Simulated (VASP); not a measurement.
Input of a VASP 6.6.1 run:

Contents of INCAR:

```
SYSTEM = SrHf7O16
PREC = Accurate ; ENCUT = 520
EDIFF = 1E-6 ; ISMEAR = -1
SIGMA = 0.01 ; LREAL = .FALSE.
LASPH = .TRUE. ; NELM = 120
ALGO = Normal ; ISIF = 2
LWAVE = .FALSE. ; LCHARG = .FALSE.
GGA = PE ; NBANDS = 106
GGA_COMPAT = .FALSE.
```

The input KPOINTS:

```
Automatic mesh
0
Gamma
  1 1 1
  0.25 0.25 0.25
```

Contents of POSCAR:

```
SrHf7O16
1.0
   -0.8929106200      5.2124939800      5.2775973300
    4.2687115500      0.0000000000      5.2725637200
    5.1616221700      5.2124939800     -0.0050336100
Hf Sr O
7 1 16
Direct
    0.4352735279      0.2672564706      0.0168314329
    0.9439827758      0.7686058335      0.5171311949
    0.0085818284      0.7749882940      0.9486883255
    0.5187366918      0.2684551045      0.4424500118
    0.0541274809      0.2347087302      0.4853295381
    0.5474787991      0.7476640239      0.9698697777
    0.9815635634      0.2313975270      0.0549157590
    0.4850541342      0.7256042686      0.5325111730
    0.1036361799      0.8650385466      0.6205550429
    0.6569636037      0.3161094379      0.0893135832
    0.0934478403      0.4199795208      0.1381675105
    0.6159297335      0.9243827817      0.6393665524
    0.3491412902      0.6473206200      0.9247536167
    0.8681021427      0.1559127144      0.3887921055
    0.3765704427      0.1319631917      0.3513119955
    0.8954101296      0.5859133120      0.8613083534
    0.2962743527      0.0186231728      0.0676803565
    0.8292597725      0.5141048689      0.5568934768
    0.0582027462      0.1228543196      0.8031140994
    0.5959542411      0.5747013342      0.2581461016
    0.2129389226      0.4938827987      0.4618372360
    0.6923113926      0.9731782285      0.9663112460
    0.4433598088      0.3444156609      0.7101282225
    0.9482385773      0.8728503067      0.2028598885
```

Potentials or basis: VASP PAW PBE potentials, release 64 (Hf_pv, Sr_sv, O).

Command:

```console
$ cat potpaw_PBE.64/Hf_pv/POTCAR potpaw_PBE.64/Sr_sv/POTCAR potpaw_PBE.64/O/POTCAR > POTCAR
$ mpirun -np 1 vasp_std > vasp.out
```

Q: What does it give for the largest force?

A: 0.267 eV/Å.

Q: Predict the pressure.

A: 5.2 GPa.

Forces on the atoms (eV/Å):
```
Hf   0.082  0.097  0.212
Hf   0.082 -0.029  0.023
Hf   0.102 -0.008  0.184
Hf  -0.180  0.017  0.138
Hf  -0.042  0.103 -0.196
Hf  -0.174  0.133  0.055
Hf   0.074 -0.070 -0.136
Sr   0.067 -0.124 -0.006
O    0.084 -0.104 -0.123
O   -0.069 -0.097 -0.161
O   -0.167 -0.004 -0.038
O    0.018 -0.001 -0.046
O    0.086  0.074 -0.005
O    0.025  0.028  0.061
O    0.163 -0.082  0.194
O    0.131 -0.056 -0.011
O   -0.027 -0.026  0.046
O   -0.126  0.170  0.150
O   -0.037 -0.029 -0.021
O    0.038 -0.146 -0.076
O   -0.064 -0.064 -0.073
O    0.018 -0.064 -0.088
O   -0.052  0.210 -0.049
O   -0.030  0.072 -0.034
```

Caveat: the k points lie up to 0.55 Å⁻¹ apart.

The PBE single point behind this (24 atoms in its input) took 4.5 min (wall time) on one MPI rank of Intel Xeon (Emerald Rapids). The host was shared with other jobs, which can slow a run.
